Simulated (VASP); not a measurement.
# Ge (R-3m) in VASP: notebook

Ge is run at these levels: r2SCAN, PBEsol; tasks: single point.

Everything below comes from runs of VASP 6.6.1. Logs are shortened: lines on timing, memory, paths and dates and some standing lists are left out, and cuts for length are marked.

### Step 1. The cell of the first run

Symmetry: R-3m, No. 166, trigonal system. The conventional cell has a = 3.842 Å, b = 3.842 Å, c = 9.983 Å, α = 90.00°, β = 90.00°, γ = 120.00°. Within 3.2 Å of Ge (site symmetry 3m) lie 4 Ge at 2.39 to 2.44 Å.

### Step 2. Single point, r2SCAN

Contents of POSCAR:

```
Ge
1.0
    2.7163950000     -2.7163950000      0.0000000000
    0.0000000000      2.7163950000     -2.7163950000
    5.7635650000      5.7635650000      5.7635650000
Ge
6
Direct
    0.0000000000      0.0000000000      0.0027630000
    0.0000000000      0.0000000000      0.2472370000
    0.3333330000      0.6666670000      0.3360960000
    0.3333330000      0.6666670000      0.5805700000
    0.6666670000      0.3333330000      0.6694300000
    0.6666670000      0.3333330000      0.9139040000
```

Contents of INCAR.step1:

```
SYSTEM = Ge
PREC     = Accurate       ! precision mode
ENCUT    = 450            ! plane-wave cutoff, eV
ISMEAR   = -1             ! smearing method
SIGMA    = 0.05           ! smearing width, eV
LREAL    = .False.        ! projectors in reciprocal space
LASPH    = .True.         ! aspherical terms in the spheres
NELM     = 120            ! most SCF steps
NBANDS   = 51             ! bands
GGA      = PE             ! functional
ALGO     = Normal         ! electronic algorithm
EDIFF    = 1E-5           ! SCF threshold, eV
LWAVE    = .True.         ! write WAVECAR
LCHARG   = .False.        ! write CHGCAR
GGA_COMPAT= .False.
```

Contents of INCAR.step2:

```
SYSTEM = Ge
PREC     = Accurate       ! precision mode
ENCUT    = 450            ! plane-wave cutoff, eV
EDIFF    = 1E-6           ! SCF threshold, eV
ISMEAR   = -1             ! smearing method
SIGMA    = 0.05           ! smearing width, eV
LREAL    = .False.        ! projectors in reciprocal space
LASPH    = .True.         ! aspherical terms in the spheres
NELM     = 120            ! most SCF steps
ALGO     = Normal         ! electronic algorithm
ISIF     = 2              ! what is computed and relaxed
LWAVE    = .False.        ! write WAVECAR
LCHARG   = .False.        ! write CHGCAR
METAGGA  = R2SCAN         ! meta-GGA
LMIXTAU  = .True.       
NBANDS   = 51             ! bands
ISTART   = 1            
GGA_COMPAT= .False.
```

Contents of KPOINTS:

```
regular mesh
0
Gamma
  4 4 2
  0 0 0
```

Potentials or basis: VASP PAW PBE potentials, release 64 (Ge_d).

Run with:

```console
$ cat potpaw_PBE.64/Ge_d/POTCAR > POTCAR
$ cp INCAR.step1 INCAR
$ mpirun -np 1 vasp_std > vasp.out
$ cp INCAR.step2 INCAR
$ mpirun -np 1 vasp_std > vasp.out
```

OUTCAR:

```text
SYSTEM = Ge
   PREC = Accurate
   ENCUT = 450
   EDIFF = 1E-6
   ISMEAR = -1
   LREAL = .False.
   LASPH = .True.
   NELM = 120
   ISIF = 2
   METAGGA = R2SCAN
   ISTART = 1

 ion  position               nearest neighbor table
   1  0.000  0.000  0.003-   6 2.39   6 2.39   6 2.39   2 2.44
   2  0.000  0.000  0.247-   3 2.39   3 2.39   3 2.39   1 2.44
   3  0.333  0.667  0.336-   2 2.39   2 2.39   2 2.39   4 2.44
   4  0.333  0.667  0.581-   5 2.39   5 2.39   5 2.39   3 2.44
   5  0.667  0.333  0.669-   4 2.39   4 2.39   4 2.39   6 2.44
   6  0.667  0.333  0.914-   1 2.39   1 2.39   1 2.39   5 2.44

  LATTYP: Found a hexagonal cell.
 ALAT       =     3.8415626498
 C/A-ratio  =     2.5986267368

  Lattice vectors:

 A1 = (   2.7163950000,  -2.7163950000,   0.0000000000)
 A2 = (   0.0000000000,   2.7163950000,  -2.7163950000)
 A3 = (   5.7635650000,   5.7635650000,   5.7635650000)

Analysis of symmetry for initial positions (statically):
=====================================================================
 Subroutine PRICEL returns following result:

  LATTYP: Found a trigonal (rhomboedric) cell.
 ALAT       =     3.9990077581
 COS(alpha) =     0.5385962169

  Lattice vectors:

 A1 = (   2.8266505067,   0.1102582231,   2.8266505067)
 A2 = (   2.8266505067,   2.8266532231,   0.1102555067)
 A3 = (   0.1102639866,   2.8266535539,   2.8266589866)

   3 primitive cells build up your supercell.

 Routine SETGRP: Setting up the symmetry group for a
 hexagonal supercell.

 Subroutine GETGRP returns: Found 12 space group operations
 (whereof  6 operations were pure point group operations)
 out of a pool of 24 trial point group operations.

The static configuration has the point symmetry C_3v.
 The point group associated with its full space group is D_3d.

Analysis of symmetry for dynamics (positions and initial velocities):
=====================================================================
 Subroutine PRICEL returns following result:

  LATTYP: Found a trigonal (rhomboedric) cell.
 ALAT       =     3.9990077581
 COS(alpha) =     0.5385962169

  Lattice vectors:

 A1 = (   2.8266505067,   0.1102582231,   2.8266505067)
 A2 = (   2.8266505067,   2.8266532231,   0.1102555067)
 A3 = (   0.1102639866,   2.8266535539,   2.8266589866)

   3 primitive cells build up your supercell.

 Routine SETGRP: Setting up the symmetry group for a
 hexagonal supercell.

 Subroutine GETGRP returns: Found 12 space group operations
 (whereof  6 operations were pure point group operations)
 out of a pool of 24 trial point group operations.

The dynamic configuration has the point symmetry C_3v.
 The point group associated with its full space group is D_3d.

 Subroutine INISYM returns: Found 12 space group operations
 (whereof  6 operations are pure point group operations),
 and found     3 'primitive' translations

----------------------------------------------------------------------------------------

                                     Primitive cell

  volume of cell :      42.5282

  direct lattice vectors                    reciprocal lattice vectors
     2.826650507  0.110258223  2.826650507     0.180546969 -0.187589108  0.180545865
     2.826650507  2.826653223  0.110255507     0.180546233  0.180546233 -0.187588740
     0.110263987  2.826653554  2.826658987    -0.187588740  0.180546233  0.180546233

  length of vectors
     3.999007758  3.999009603  3.999016065     0.316833854  0.316833426  0.316833426

  position of ions in fractional coordinates (direct lattice)
     0.002763000  0.002763000  0.002763000
     0.247237000  0.247237000  0.247237000

  ion indices of the primitive-cell ions
   primitive index   ion index
                 1           1
                 2           2

----------------------------------------------------------------------------------------

 KPOINTS: regular mesh

Automatic generation of k-mesh.
 Grid dimensions read from file:
 generate k-points for:    4    4    2

 Generating k-lattice:

  Cartesian coordinates                     Fractional coordinates (reciprocal lattice)
     0.061355829 -0.030677914 -0.030677914     0.250000000  0.000000000  0.000000000
     0.030677914  0.030677914 -0.061355829     0.000000000  0.250000000  0.000000000
     0.028917288  0.028917288  0.028917288     0.000000000  0.000000000  0.500000000

  Length of vectors
     0.075145237  0.075145237  0.050086211

  Shift w.r.t. Gamma in fractional coordinates (k-lattice)
     0.000000000  0.000000000  0.000000000

 Subroutine IBZKPT returns following result:
 ===========================================

 Found      8 irreducible k-points:

 Following reciprocal coordinates:
            Coordinates               Weight
  0.000000  0.000000  0.000000      1.000000
  0.250000  0.000000  0.000000      6.000000
  0.500000  0.000000  0.000000      3.000000
  0.250000  0.250000  0.000000      6.000000
  0.000000  0.000000  0.500000      1.000000
  0.250000  0.000000  0.500000      6.000000
  0.500000  0.000000  0.500000      3.000000
  0.250000  0.250000  0.500000      6.000000
   k-points           NKPTS =      8   k-points in BZ     NKDIM =      8   number of bands    NBANDS=     51
   number of dos      NEDOS =    301   number of ions     NIONS =      6
   total plane-waves  NPLWV =  54880
   dimension x,y,z NGX =    28 NGY =   28 NGZ =   70
   dimension x,y,z NGXF=    56 NGYF=   56 NGZF=  140
   ions per type =               6
   NGX,Y,Z   is equivalent  to a cutoff of  12.12, 12.12, 11.66 a.u.
   NGXF,Y,Z  is equivalent  to a cutoff of  24.23, 24.23, 23.31 a.u.
 SYSTEM =  Ge
   PREC   = accura    normal or accurate (medium, high low for compatibility)
   ISTART =      1    job   : 0-new  1-cont  2-samecut
   ICHARG =      0    charge: 1-file 2-atom 10-const
   ISPIN  =      1    spin polarized calculation?
   LNONCOLLINEAR =      F non collinear calculations
   LSORBIT =      F    spin-orbit coupling
   LASPH  =      T    aspherical Exc in radial PAW
   ENCUT  =  450.0 eV  33.07 Ry    5.75 a.u.   6.64  6.64 17.27*2*pi/ulx,y,z
   NELM   =    120;   NELMIN=  2; NELMDL=  0     # of ELM steps
   EDIFF  = 0.1E-05   stopping-criterion for ELM
   LREAL  =      F    real-space projection
   EDIFFG = 0.1E-04   stopping-criterion for IOM
   NSW    =      0    number of steps for IOM
   IBRION =     -1    ionic relax: 0-MD 1-quasi-New 2-CG
   NFREE  =      0    steps in history (QN), initial steepest desc. (CG)
   ISIF   =      2    stress and relaxation
   ISYM   =      2    0-nonsym 1-usesym 2-fastsym
   POTIM  = 0.5000    time-step for ionic-motion
   TEBEG  =    0.0;   TEEND  =   0.0 temperature during run
   PSTRESS=    0.0 pullay stress
   NELECT =      84.0000    total number of electrons
   NUPDOWN=      -1.0000    fix difference up-down
   EMIN   =  10.00;   EMAX   =-10.00  energy-range for DOS
   EFERMI =   0.00;   METHOD = LEGACY
   ISMEAR =    -1;   SIGMA  =   0.05  broadening in eV -4-tet -1-fermi 0-gaus
   EFERMI_NEDOS =   21; number of points for ismear=-14 and -15
   IALGO  =     38    algorithm
   IMIX   =      4    mixing-type and parameters
     AMIX     =   0.40;   BMIX     =  1.00
     AMIX_MAG =   1.60;   BMIX_MAG =  1.00
  volume/ion in A,a.u.               =      21.26       143.50
  Fermi-wavevector in a.u.,A,eV,Ry     =   1.424192  2.691332 27.597002  2.028322
  Thomas-Fermi vector in A             =   2.544709
   LORBIT       =      0    0 simple, 1 ext, 2 COOP (PROOUT), +10 PAW based schemes
   METAGGA = R2SCAN    functional components
   LHFCALC =     F    Hartree Fock is set to
   AEXX    =    0.0000 exact exchange contribution
   IVDW    =     0    specifies the selected vdW correction
   LEPSILON=     F    determine dielectric tensor
   LRPA    =     F    only Hartree local field effects (RPA)
 non-spin polarized calculation
  energy-cutoff  :      450.00
  volume of cell :      127.58
 maximum number of plane-waves:      2807
 NGX is ok and might be reduce to    28
   NGX = 13   NGY = 13   NGZ = 35

 number of electron      84.0000016 magnetization

 Free energy of the ion-electron system (eV)
  ---------------------------------------------------
  ext. energy  EPLUGINS =         0.00000000
  ---------------------------------------------------
  free energy    TOTEN  =       -82.47612062 eV

  energy without entropy =      -82.46877534  energy(sigma->0) =      -82.47244798

 E-fermi :   5.7559     XC(G=0): -11.1406

 val. band max:        5.6891329965   @ k =   0.0000   0.0000   0.0000
 cond. band min:       5.8517449560   @ k =   0.5000   0.0000   0.5000
 fundamental gap:      0.1626119596
 Fermi energy:         5.7559155091

 k-point     1 :       0.0000    0.0000    0.0000
  band No.  band energies     occupation
      1     -20.1728      2.00000
      2     -20.1728      2.00000
      3     -20.1727      2.00000
      4     -20.1727      2.00000
      5     -20.1444      2.00000
      6     -20.1444      2.00000
[... 43 lines left out ...]
     50       9.7471      0.00000
     51       9.7472      0.00000

 k-point     2 :       0.2500    0.0000    0.0000
  band No.  band energies     occupation
      1     -20.1838      2.00000
      2     -20.1775      2.00000
      3     -20.1774      2.00000
      4     -20.1743      2.00000
      5     -20.1532      2.00000
      6     -20.1391      2.00000
[... 43 lines left out ...]
     50      11.0816      0.00000
     51      11.1128      0.00000

 k-point     3 :       0.5000    0.0000    0.0000
  band No.  band energies     occupation
      1     -20.1770      2.00000
      2     -20.1696      2.00000
      3     -20.1695      2.00000
      4     -20.1644      2.00000
      5     -20.1643      2.00000
      6     -20.1614      2.00000
[... 43 lines left out ...]
     50      10.7335      0.00000
     51      11.6768      0.00000
[... 163 lines left out ...]
 k-point     7 :       0.5000    0.0000    0.5000
  band No.  band energies     occupation
      1     -20.1741      2.00000
      2     -20.1741      2.00000
      3     -20.1737      2.00000
      4     -20.1735      2.00000
      5     -20.1584      2.00000
      6     -20.1444      2.00000
[... 43 lines left out ...]
     50      12.7917      0.00000
     51      12.7921      0.00000

 k-point     8 :       0.2500    0.2500    0.5000
  band No.  band energies     occupation
      1     -20.1885      2.00000
      2     -20.1841      2.00000
      3     -20.1796      2.00000
      4     -20.1795      2.00000
      5     -20.1550      2.00000
      6     -20.1550      2.00000
[... 43 lines left out ...]
     50      11.0429      0.00000
     51      11.1773      0.00000

------------------------ aborting loop because EDIFF is reached ----------------------------------------

  FORCE on cell =-STRESS in cart. coord.  units (eV):
  Direction    XX          YY          ZZ          XY          YZ          ZX
  --------------------------------------------------------------------------------------
  -------------------------------------------------------------------------------------
  Total        4.8801206      4.8801206      4.8801206     -2.9050364     -2.9050364     -2.9050364
  in kB       61.2833986     61.2833986     61.2833986    -36.4807596    -36.4807596    -36.4807596
  external PRESSURE =      61.2833986 kB  Pullay stress =       0.0000000 kB

 VOLUME and BASIS-vectors are now :
 -----------------------------------------------------------------------------
  energy-cutoff  :      450.00
  volume of cell :      127.58
      direct lattice vectors                 reciprocal lattice vectors
     2.716395000 -2.716395000  0.000000000     0.245423315 -0.122711658 -0.122711658
     0.000000000  2.716395000 -2.716395000     0.122711658  0.122711658 -0.245423315
     5.763565000  5.763565000  5.763565000     0.057834575  0.057834575  0.057834575

 POSITION                                       TOTAL-FORCE (eV/Angst)
 -----------------------------------------------------------------------------------
      0.01592      0.01592      0.01592        -0.015252     -0.015252     -0.015252
      1.42497      1.42497      1.42497         0.015252      0.015252      0.015252
      2.84258      2.84258      0.12618        -0.015252     -0.015252     -0.015252
      4.25162      4.25162      1.53522         0.015252      0.015252      0.015252
      5.66923      2.95284      2.95284        -0.015252     -0.015252     -0.015252
      7.07828      4.36188      4.36188         0.015252      0.015252      0.015252
 -----------------------------------------------------------------------------------
    total drift:                                0.000000      0.000000      0.000000

  FREE ENERGIE OF THE ION-ELECTRON SYSTEM (eV)
  ---------------------------------------------------
  free  energy   TOTEN  =       -82.4761206187 eV

  energy  without entropy=      -82.4687753440  energy(sigma->0) =      -82.47244798
```

It took 3.3 min on 1 thread of AMD EPYC 7R43 (Zen 3), shared host; peak memory 0.2 GiB.

What came out:

- Free energy: -82.4761 eV
- Pressure: 6.1 GPa
- Largest force: 0.026 eV/Å
- Band gap on the k mesh: 0.16 eV

Forces on the atoms (eV/Å):
```
Ge  -0.015 -0.015 -0.015
Ge   0.015  0.015  0.015
Ge  -0.015 -0.015 -0.015
Ge   0.015  0.015  0.015
Ge  -0.015 -0.015 -0.015
Ge   0.015  0.015  0.015
```

Caveat: the k points lie up to 0.47 Å⁻¹ apart; the PAW data sets were made with another functional, which shifts forces and pressure a little. A k mesh can miss the band edges.

### Step 3. Single point, PBEsol

Contents of INCAR:

```
PREC     = Accurate       # precision mode
ENCUT    = 410            # plane-wave cutoff, eV
EDIFF    = 1E-6           # SCF threshold, eV
ISMEAR   = -1             # smearing method
SIGMA    = 0.05           # smearing width, eV
LREAL    = False          # projectors in reciprocal space
LASPH    = True           # aspherical terms in the spheres
NELM     = 120            # most SCF steps
ALGO     = Normal         # electronic algorithm
ISIF     = 2              # what is computed and relaxed
LWAVE    = False          # write WAVECAR
LCHARG   = False          # write CHGCAR
GGA      = PS             # functional
NBANDS   = 51             # bands
GGA_COMPAT= False
```

Contents of KPOINTS:

```
regular mesh
0
Gamma
  6 6 3
```

Contents of POSCAR:

```
Ge
1.0
    2.7163950000     -2.7163950000      0.0000000000
    0.0000000000      2.7163950000     -2.7163950000
    5.7635646828      5.7635646828      5.7635646828
Ge
6
Direct
    0.0000000000      0.0000000000      0.0027628000
    0.0000000000      0.0000000000      0.2472372000
    0.3333333000      0.6666667000      0.3360962000
    0.3333333000      0.6666667000      0.5805705000
    0.6666667000      0.3333333000      0.6694295000
    0.6666667000      0.3333333000      0.9139038000
```

Potentials or basis: VASP PAW PBE potentials, release 64 (Ge_d).

Run with:

```console
$ cat potpaw_PBE.64/Ge_d/POTCAR > POTCAR
$ mpirun -np 1 vasp_std > vasp.out
```

Run time: 72 s. Hardware: 1 thread of AMD EPYC 7R43 (Zen 3), shared host; peak memory 0.2 GiB.

Results (log left out):

* Free energy: -29.2581 eV
* Pressure: 5.3 GPa
* Largest force: 0.012 eV/Å
* Band gap on the k mesh: 0.02 eV

Forces on the atoms (eV/Å):
```
Ge   0.007  0.007  0.007
Ge  -0.007 -0.007 -0.007
Ge   0.007  0.007  0.007
Ge  -0.007 -0.007 -0.007
Ge   0.007  0.007  0.007
Ge  -0.007 -0.007 -0.007
```

Stress tensor (GPa, compression positive):
```
 5.29 -2.83 -2.83
-2.83  5.29 -2.83
-2.83 -2.83  5.29
```

Levels at points of the mesh, in eV from the valence-band top:
| k point | band 38 | band 39 | band 40 | band 41 | band 42 | band 43 | band 44 | band 45 | band 46 | band 47 |
| --- | --- | --- | --- | --- | --- | --- | --- | --- | --- | --- |
| (0.00, 0.00, 0.00) | -1.14 | -1.14 | -0.67 | 0.00 | 0.00 | 0.08 | 0.97 | 0.97 | 2.23 | 2.55 |
| (0.50, 0.00, 0.00) | -3.69 | -3.69 | -3.27 | -2.21 | -2.21 | 0.02 | 0.69 | 1.45 | 1.45 | 3.30 |

Caveat: the cell stands under pressure; the smearing spreads over this small gap; the PAW data sets were made with another functional, which shifts forces and pressure a little. A k mesh can miss the band edges.

### Step 4. Single point, PBEsol

This run uses another cell than the first one, of 21.61 Å³/atom.

Contents of INCAR:

```
SYSTEM = Ge
  ALGO = Normal
  EDIFF = 1E-6
  ENCUT = 410
  GGA = PS
  GGA_COMPAT = .FALSE.
  ISIF = 2
  ISMEAR = -1
  LASPH = .TRUE.
  LCHARG = .TRUE.
  LELF = .TRUE.
  LREAL = .FALSE.
  LVHAR = .TRUE.
  LWAVE = .FALSE.
  NBANDS = 51
  NELM = 120
  PREC = Accurate
  SIGMA = 0.05
```

Contents of KPOINTS:

```
k-points
0
G
  6 6 3
  0 0 0
```

Contents of POSCAR:

```
Ge
1.0
    2.7163950000     -2.7163950000      0.0000000000
    0.0000000000      2.7163950000     -2.7163950000
    5.8576940000      5.8576940000      5.8576940000
Ge
6
Direct
    0.0000000000      0.0000000000      0.0000000000
    0.0000000000      0.0000000000      0.2500000000
    0.3333330000      0.6666670000      0.3333330000
    0.3333330000      0.6666670000      0.5833330000
    0.6666670000      0.3333330000      0.6666670000
    0.6666670000      0.3333330000      0.9166670000
```

Run with:

```console
$ cat potpaw_PBE.64/Ge_d/POTCAR > POTCAR
$ mpirun -np 1 vasp_std > vasp.out
```

Wall time 70 s (1 thread of AMD EPYC 7R43 (Zen 3), shared host); peak memory 0.2 GiB.

The run converged. Its results:

* Free energy: -29.1679 eV
* Pressure: 4.6 GPa
* Largest force: 0.707 eV/Å
* Band gap on the k mesh: zero (filled and empty bands touch)

Forces on the atoms (eV/Å):
```
Ge   0.408  0.408  0.408
Ge  -0.408 -0.408 -0.408
Ge   0.408  0.408  0.408
Ge  -0.408 -0.408 -0.408
Ge   0.408  0.408  0.408
Ge  -0.408 -0.408 -0.408
```

Stress tensor (GPa, compression positive):
```
 4.64 -4.52 -4.52
-4.52  4.64 -4.52
-4.52 -4.52  4.64
```

Levels at points of the mesh, in eV from the Fermi level:
```csv
k point,band 39,band 40,band 41,band 42,band 43,band 44,band 45,band 46
"(0.00, 0.00, 0.00)",-0.97,-0.27,-0.06,-0.01,-0.01,1.05,1.05,2.13
"(0.50, 0.00, 0.00)",-3.34,-3.09,-2.15,-2.15,0.22,0.83,1.53,1.53
```

Caveat: the cell stands under pressure; semilocal functionals underestimate gaps, and a narrow one can read as zero; the PAW data sets were made with another functional, which shifts forces and pressure a little.

### Step 5. The runs side by side

| level | cell | k mesh | cutoff (eV) | gap on the mesh (eV) | pressure (GPa) | largest force (eV/Å) |
| --- | --- | --- | --- | --- | --- | --- |
| r2SCAN | a = 3.842, b = 3.842, c = 9.983 Å, angles 90.0, 90.0, 120.0°, 6 atoms, atomic positions A | 4 × 4 × 2 | 450 | 0.16 | 6.1 | 0.03 |
| PBEsol | a = 3.842, b = 3.842, c = 9.983 Å, angles 90.0, 90.0, 120.0°, 6 atoms, atomic positions A | 6 × 6 × 3 | 410 | 0.02 | 5.3 | 0.01 |
| PBEsol | a = 3.842, b = 3.842, c = 10.146 Å, angles 90.0, 90.0, 120.0°, 6 atoms, atomic positions B | 6 × 6 × 3 | 410 | none | 4.6 | 0.71 |

Alike in all rows: task single point; potentials or basis VASP PAW PBE potentials, release 64 (Ge_d); no spin polarisation; smearing fermi-dirac 0.05 eV.

Caveats: some runs use coarse meshes; the PAW data sets were made with another functional, which shifts forces and pressure a little; the cell stands under pressure (at least some runs); the smearing spreads over this small gap (at least some runs); semilocal functionals underestimate gaps, and a narrow one can read as zero (at least some runs).

Total energies depend on the potentials used, so only differences within one code and one set of settings carry meaning.

The gap in the log of VASP goes by the Fermi energy; the results here count the filled bands.